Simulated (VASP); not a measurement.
# SnTe (Fm-3m) in VASP: single point with LDA

Aim: the single point of SnTe with LDA.

Everything below comes from runs of VASP 6.6.1. Logs are shortened: lines on timing, memory, paths and dates and some standing lists are left out, and cuts for length are marked.

### Step 1. The cell of the first run

It takes space group Fm-3m (No. 225, cubic). The conventional cell has a = 6.236 Å, b = 6.236 Å, c = 6.236 Å, α = 90.00°, β = 90.00°, γ = 90.00°. Within 4.1 Å of Sn (site symmetry m-3m) lie 6 Te at 3.12 Å. Te (site symmetry m-3m) has 6 Sn at 3.12 Å within 4.1 Å.

### Step 2. Single point, LDA

Contents of INCAR:

```
ALGO = Normal
EDIFF = 1E-6
ENCUT = 500
GGA_COMPAT = False
ISIF = 2
ISMEAR = 0
LASPH = True
LCHARG = True
LELF = True
LREAL = False
LVHAR = True
LWAVE = False
NBANDS = 17
NELM = 120
PREC = Accurate
SIGMA = 0.01
```

Contents of KPOINTS:

```
k-points
0
Gamma
  10 10 10
```

Contents of POSCAR:

```
SnTe
1.0
    0.0000000000      3.1179263808      3.1179263808
    3.1179263808      0.0000000000      3.1179263808
    3.1179263808      3.1179263808      0.0000000000
Sn Te
1 1
Direct
    0.0000000000      0.0000000000      0.0000000000
    0.5000000000      0.5000000000      0.5000000000
```

Potentials or basis: VASP PAW LDA potentials, release 64 (Sn_d, Te).

Run with:

```
> cat potpaw_LDA.64/Sn_d/POTCAR potpaw_LDA.64/Te/POTCAR > POTCAR
> mpirun -np 1 vasp_std > vasp.out
```

OUTCAR:

```text
EDIFF = 1E-6
   ENCUT = 500
   ISIF = 2
   ISMEAR = 0
   LASPH = True
   LREAL = False
   NELM = 120
   PREC = Accurate

 ion  position               nearest neighbor table
   1  0.000  0.000  0.000-   2 3.12   2 3.12   2 3.12   2 3.12   2 3.12   2 3.12
   2  0.500  0.500  0.500-   1 3.12   1 3.12   1 3.12   1 3.12   1 3.12   1 3.12

  LATTYP: Found a face centered cubic cell.
 ALAT       =     6.2358527616

  Lattice vectors:

 A1 = (   0.0000000000,   3.1179263808,   3.1179263808)
 A2 = (   3.1179263808,   0.0000000000,   3.1179263808)
 A3 = (   3.1179263808,   3.1179263808,   0.0000000000)

Analysis of symmetry for initial positions (statically):
=====================================================================
 Subroutine PRICEL returns:
 Original cell was already a primitive cell.

 Routine SETGRP: Setting up the symmetry group for a
 face centered cubic supercell.

 Subroutine GETGRP returns: Found 48 space group operations
 (whereof 48 operations were pure point group operations)
 out of a pool of 48 trial point group operations.

The static configuration has the point symmetry O_h .

Analysis of symmetry for dynamics (positions and initial velocities):
=====================================================================
 Subroutine PRICEL returns:
 Original cell was already a primitive cell.

 Routine SETGRP: Setting up the symmetry group for a
 face centered cubic supercell.

 Subroutine GETGRP returns: Found 48 space group operations
 (whereof 48 operations were pure point group operations)
 out of a pool of 48 trial point group operations.

The dynamic configuration has the point symmetry O_h .

 Subroutine INISYM returns: Found 48 space group operations
 (whereof 48 operations are pure point group operations),
 and found     1 'primitive' translations

----------------------------------------------------------------------------------------

                                     Primitive cell

  volume of cell :      60.6216

  direct lattice vectors                    reciprocal lattice vectors
     0.000000000  3.117926381  3.117926381    -0.160362991  0.160362991  0.160362991
     3.117926381  0.000000000  3.117926381     0.160362991 -0.160362991  0.160362991
     3.117926381  3.117926381  0.000000000     0.160362991  0.160362991 -0.160362991

  length of vectors
     4.409413774  4.409413774  4.409413774     0.277756848  0.277756848  0.277756848

  position of ions in fractional coordinates (direct lattice)
     0.000000000  0.000000000  0.000000000
     0.500000000  0.500000000  0.500000000

  ion indices of the primitive-cell ions
   primitive index   ion index
                 1           1
                 2           2

----------------------------------------------------------------------------------------

 KPOINTS: k-points

Automatic generation of k-mesh.
 Grid dimensions read from file:
 generate k-points for:   10   10   10

 Generating k-lattice:

  Cartesian coordinates                     Fractional coordinates (reciprocal lattice)
    -0.016036299  0.016036299  0.016036299     0.100000000  0.000000000  0.000000000
     0.016036299 -0.016036299  0.016036299     0.000000000  0.100000000  0.000000000
     0.016036299  0.016036299 -0.016036299     0.000000000  0.000000000  0.100000000

  Length of vectors
     0.027775685  0.027775685  0.027775685

  Shift w.r.t. Gamma in fractional coordinates (k-lattice)
     0.000000000  0.000000000  0.000000000

 Subroutine IBZKPT returns following result:
 ===========================================

 Found     47 irreducible k-points:

 Following reciprocal coordinates:
            Coordinates               Weight
  0.000000  0.000000  0.000000      1.000000
  0.100000  0.000000  0.000000      8.000000
  0.200000  0.000000  0.000000      8.000000
  0.300000  0.000000  0.000000      8.000000
  0.400000  0.000000  0.000000      8.000000
  0.500000  0.000000  0.000000      4.000000
[... 16 lines left out ...]
  0.300000  0.300000  0.000000      6.000000
  0.400000  0.300000  0.000000     24.000000
 [... further k-points ...]
   k-points           NKPTS =     47   k-points in BZ     NKDIM =     47   number of bands    NBANDS=     17
   number of dos      NEDOS =    301   number of ions     NIONS =      2
   total plane-waves  NPLWV =  32768
   dimension x,y,z NGX =    32 NGY =   32 NGZ =   32
   dimension x,y,z NGXF=    64 NGYF=   64 NGZF=   64
   ions per type =               1   1
   NGX,Y,Z   is equivalent  to a cutoff of  12.06, 12.06, 12.06 a.u.
   NGXF,Y,Z  is equivalent  to a cutoff of  24.13, 24.13, 24.13 a.u.
 SYSTEM =  unknown system
   PREC   = accura    normal or accurate (medium, high low for compatibility)
   ISTART =      0    job   : 0-new  1-cont  2-samecut
   ICHARG =      2    charge: 1-file 2-atom 10-const
   ISPIN  =      1    spin polarized calculation?
   LNONCOLLINEAR =      F non collinear calculations
   LSORBIT =      F    spin-orbit coupling
   LASPH  =      T    aspherical Exc in radial PAW
   ENCUT  =  500.0 eV  36.75 Ry    6.06 a.u.   8.04  8.04  8.04*2*pi/ulx,y,z
   NELM   =    120;   NELMIN=  2; NELMDL= -5     # of ELM steps
   EDIFF  = 0.1E-05   stopping-criterion for ELM
   LREAL  =      F    real-space projection
   EDIFFG = 0.1E-04   stopping-criterion for IOM
   NSW    =      0    number of steps for IOM
   IBRION =     -1    ionic relax: 0-MD 1-quasi-New 2-CG
   NFREE  =      0    steps in history (QN), initial steepest desc. (CG)
   ISIF   =      2    stress and relaxation
   ISYM   =      2    0-nonsym 1-usesym 2-fastsym
   POTIM  = 0.5000    time-step for ionic-motion
   TEBEG  =    0.0;   TEEND  =   0.0 temperature during run
   PSTRESS=    0.0 pullay stress
   NELECT =      20.0000    total number of electrons
   NUPDOWN=      -1.0000    fix difference up-down
   EMIN   =  10.00;   EMAX   =-10.00  energy-range for DOS
   EFERMI =   0.00;   METHOD = LEGACY
   ISMEAR =     0;   SIGMA  =   0.01  broadening in eV -4-tet -1-fermi 0-gaus
   EFERMI_NEDOS =   21; number of points for ismear=-14 and -15
   IALGO  =     38    algorithm
   IMIX   =      4    mixing-type and parameters
     AMIX     =   0.40;   BMIX     =  1.00
     AMIX_MAG =   1.60;   BMIX_MAG =  1.00
  volume/ion in A,a.u.               =      30.31       204.55
  Fermi-wavevector in a.u.,A,eV,Ry     =   1.131208  2.137672 17.410431  1.279631
  Thomas-Fermi vector in A             =   2.267906
   LORBIT       =      0    0 simple, 1 ext, 2 COOP (PROOUT), +10 PAW based schemes
   GGA     = CA    functional components
   LHFCALC =     F    Hartree Fock is set to
   AEXX    =    0.0000 exact exchange contribution
   IVDW    =     0    specifies the selected vdW correction
   LEPSILON=     F    determine dielectric tensor
   LRPA    =     F    only Hartree local field effects (RPA)
 non-spin polarized calculation
 Gauss-broadening in eV      SIGMA  =   0.01
  energy-cutoff  :      500.00
  volume of cell :       60.62
 maximum number of plane-waves:      1572
   NGX = 17   NGY = 17   NGZ = 17

 number of electron      20.0000007 magnetization

 Free energy of the ion-electron system (eV)
  ---------------------------------------------------
  ext. energy  EPLUGINS =         0.00000000
  ---------------------------------------------------
  free energy    TOTEN  =        -8.83240412 eV

  energy without entropy =       -8.83240412  energy(sigma->0) =       -8.83240412

 E-fermi :   7.1922     XC(G=0):  -9.8776

 val. band max:        7.0705202732   @ k =   0.5000   0.0000   0.0000
 cond. band min:       7.2811054618   @ k =   0.5000   0.0000   0.0000
 fundamental gap:      0.2105851886
 Fermi energy:         7.1921694752

 k-point     1 :       0.0000    0.0000    0.0000
  band No.  band energies     occupation
      1     -14.6676      2.00000
      2     -14.6676      2.00000
      3     -14.6565      2.00000
      4     -14.6565      2.00000
      5     -14.6565      2.00000
      6      -5.9154      2.00000
[... 9 lines left out ...]
     16      11.8618      0.00000
     17      13.8201      0.00000

 k-point     2 :       0.1000    0.0000    0.0000
  band No.  band energies     occupation
      1     -14.6681      2.00000
      2     -14.6681      2.00000
      3     -14.6564      2.00000
      4     -14.6559      2.00000
      5     -14.6559      2.00000
      6      -5.8268      2.00000
[... 9 lines left out ...]
     16      12.0758      0.00000
     17      14.6002      0.00000

 k-point     3 :       0.2000    0.0000    0.0000
  band No.  band energies     occupation
      1     -14.6695      2.00000
      2     -14.6695      2.00000
      3     -14.6559      2.00000
      4     -14.6540      2.00000
      5     -14.6540      2.00000
      6      -5.5698      2.00000
[... 9 lines left out ...]
     16      12.6687      0.00000
     17      16.1814      0.00000

 k-point     4 :       0.3000    0.0000    0.0000
  band No.  band energies     occupation
      1     -14.6714      2.00000
      2     -14.6714      2.00000
      3     -14.6554      2.00000
      4     -14.6515      2.00000
      5     -14.6515      2.00000
      6      -5.1805      2.00000
[... 9 lines left out ...]
     16      13.6008      0.00000
     17      17.9717      0.00000

 k-point     5 :       0.4000    0.0000    0.0000
  band No.  band energies     occupation
      1     -14.6731      2.00000
      2     -14.6731      2.00000
      3     -14.6550      2.00000
      4     -14.6494      2.00000
      5     -14.6494      2.00000
      6      -4.7601      2.00000
[... 9 lines left out ...]
     16      14.8246      0.00000
     17      17.1949      0.00000

 k-point     6 :       0.5000    0.0000    0.0000
  band No.  band energies     occupation
      1     -14.6737      2.00000
      2     -14.6737      2.00000
      3     -14.6548      2.00000
      4     -14.6486      2.00000
      5     -14.6486      2.00000
      6      -4.5515      2.00000
[... 9 lines left out ...]
     16      16.0104      0.00000
     17      16.0104      0.00000

 k-point     7 :       0.1000    0.1000    0.0000
  band No.  band energies     occupation
      1     -14.6693      2.00000
      2     -14.6670      2.00000
      3     -14.6570      2.00000
      4     -14.6554      2.00000
      5     -14.6554      2.00000
      6      -5.7974      2.00000
[... 9 lines left out ...]
     16      12.4484      0.00000
     17      14.1789      0.00000

 k-point     8 :       0.2000    0.1000    0.0000
  band No.  band energies     occupation
      1     -14.6713      2.00000
      2     -14.6672      2.00000
      3     -14.6570      2.00000
      4     -14.6540      2.00000
      5     -14.6537      2.00000
      6      -5.5968      2.00000
[... 9 lines left out ...]
     16      13.1074      0.00000
     17      14.9628      0.00000
[... 203 lines left out ...]
      1     -14.6786      2.00000
      2     -14.6694      2.00000
      3     -14.6551      2.00000
      4     -14.6493      2.00000
      5     -14.6472      2.00000
      6      -4.4610      2.00000
[... 9 lines left out ...]
     16      16.1714      0.00000
     17      16.8749      0.00000

 k-point    20 :      -0.4000    0.2000    0.0000
  band No.  band energies     occupation
      1     -14.6769      2.00000
      2     -14.6713      2.00000
      3     -14.6533      2.00000
      4     -14.6500      2.00000
      5     -14.6480      2.00000
      6      -4.3999      2.00000
[... 9 lines left out ...]
     16      14.7711      0.00000
     17      17.6934      0.00000

 k-point    21 :      -0.3000    0.2000    0.0000
  band No.  band energies     occupation
      1     -14.6742      2.00000
      2     -14.6723      2.00000
      3     -14.6533      2.00000
      4     -14.6503      2.00000
      5     -14.6498      2.00000
      6      -4.6689      2.00000
[... 9 lines left out ...]
     16      15.1935      0.00000
     17      16.5678      0.00000

 k-point    22 :      -0.2000    0.2000    0.0000
  band No.  band energies     occupation
      1     -14.6723      2.00000
      2     -14.6713      2.00000
      3     -14.6548      2.00000
      4     -14.6520      2.00000
      5     -14.6507      2.00000
      6      -5.0538      2.00000
[... 9 lines left out ...]
     16      15.3100      0.00000
     17      15.7066      0.00000

 k-point    23 :       0.3000    0.3000    0.0000
  band No.  band energies     occupation
      1     -14.6808      2.00000
      2     -14.6640      2.00000
      3     -14.6596      2.00000
      4     -14.6484      2.00000
      5     -14.6484      2.00000
      6      -4.9556      2.00000
[... 9 lines left out ...]
     16      15.7461      0.00000
     17      15.7461      0.00000

 k-point    24 :       0.4000    0.3000    0.0000
  band No.  band energies     occupation
      1     -14.6833      2.00000
      2     -14.6641      2.00000
      3     -14.6595      2.00000
      4     -14.6469      2.00000
      5     -14.6466      2.00000
      6      -4.6521      2.00000
[... 9 lines left out ...]
     16      16.4439      0.00000
     17      16.8416      0.00000

 [... further k-points ...]

------------------------ aborting loop because EDIFF is reached ----------------------------------------

  FORCE on cell =-STRESS in cart. coord.  units (eV):
  Direction    XX          YY          ZZ          XY          YZ          ZX
  --------------------------------------------------------------------------------------
  -------------------------------------------------------------------------------------
  Total        0.0114778      0.0114778      0.0114778     -0.0000000      0.0000000      0.0000000
  in kB        0.3033493      0.3033493      0.3033493     -0.0000000      0.0000000      0.0000000
  external PRESSURE =       0.3033493 kB  Pullay stress =       0.0000000 kB

 VOLUME and BASIS-vectors are now :
 -----------------------------------------------------------------------------
  energy-cutoff  :      500.00
  volume of cell :       60.62
      direct lattice vectors                 reciprocal lattice vectors
     0.000000000  3.117926381  3.117926381    -0.160362991  0.160362991  0.160362991
     3.117926381  0.000000000  3.117926381     0.160362991 -0.160362991  0.160362991
     3.117926381  3.117926381  0.000000000     0.160362991  0.160362991 -0.160362991

 POSITION                                       TOTAL-FORCE (eV/Angst)
 -----------------------------------------------------------------------------------
      0.00000      0.00000      0.00000         0.000000      0.000000      0.000000
      3.11793      3.11793      3.11793        -0.000000     -0.000000     -0.000000
 -----------------------------------------------------------------------------------
    total drift:                                0.000000     -0.000000     -0.000000

  FREE ENERGIE OF THE ION-ELECTRON SYSTEM (eV)
  ---------------------------------------------------
  free  energy   TOTEN  =        -8.8324041163 eV

  energy  without entropy=       -8.8324041163  energy(sigma->0) =       -8.83240412
```

Run time: 38 s. Hardware: 1 thread of Intel Xeon 8481C, shared host; peak memory 0.18 GiB.

Results:

```
Free energy            : -8.8324 eV
Pressure               : 0.0 GPa
Band gap on the k mesh : 0.21 eV
```

Caveat: semilocal functionals underestimate gaps, and a narrow one can read as zero; spin-orbit coupling is left out, which moves the levels of the heavy elements. A k mesh can miss the band edges.
